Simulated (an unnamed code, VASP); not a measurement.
# Al2O3: VASP beside the unnamed code

```xyz
10
Lattice="2.3988 1.3849 4.4627 -2.3988 1.3849 4.4627 0.0000 -2.7699 4.4627" Properties=species:S:1:pos:R:3 pbc="T T T"
Al    2.3988    1.3849    4.4627
Al    0.0000    0.0000    6.6941
Al    0.0000    0.0000    4.1075
Al    0.0000    0.0000    9.2806
O     0.6910    1.2973    7.9241
O     1.4690    0.0502    5.4640
O    -0.7780    1.2471    5.4640
O     0.7780   -1.2471    7.9241
O    -1.4690   -0.0502    7.9241
O    -0.6910   -1.2973    5.4640
```

Alike in both runs: task relaxation of cell and atoms; functional LDA; k mesh 6 × 6 × 6; occupations gaussian, width 0.02 eV; no spin polarisation.

|  | VASP | unnamed code |
| --- | --- | --- |
| version | VASP 6.6.1 | unnamed code |
| potentials or method | VASP PAW LDA potentials, release 64 (Al, O), cutoff 600 eV | scalar-relativistic, plane waves, PAW |
| valence electrons in the cell | 48 | 48 |

The unnamed code gave:

| Quantity | Value |
| --- | --- |
| gap on the k mesh at the Fermi level, each at its own relaxed structure (eV) | 6.18 |
| relaxed volume (Å³/atom) | 8.73 |
| relaxed length of the cell vector where the two differ most in proportion (Å) | 5.217 |

Which values does VASP return?

gap on the k mesh at the Fermi level, each at its own relaxed structure (eV): 6.16; relaxed volume (Å³/atom): 8.75; relaxed length of the cell vector where the two differ most in proportion (Å): 5.218.

The unnamed code warns that its potentials were made for another functional, while VASP's fit it. LDA's correlation is that of Perdew and Zunger in VASP and of Perdew and Wang (1992) in the unnamed code.

How long it took:

- unnamed code: 4.4 s of wall time on 8 threads of an Intel Xeon 6975P-C (Granite Rapids), started by `dft run input.yaml --threads 8 --pin off --max-ram 22528MiB --backend cpu --events-out ev --progress --plain --runs-dir out`.

Each run was timed once on a host shared with other jobs, which can slow it. The unnamed code's time covers its whole relaxation, of 7 steps. The unnamed code was a development build. These times show the scale of the cost.
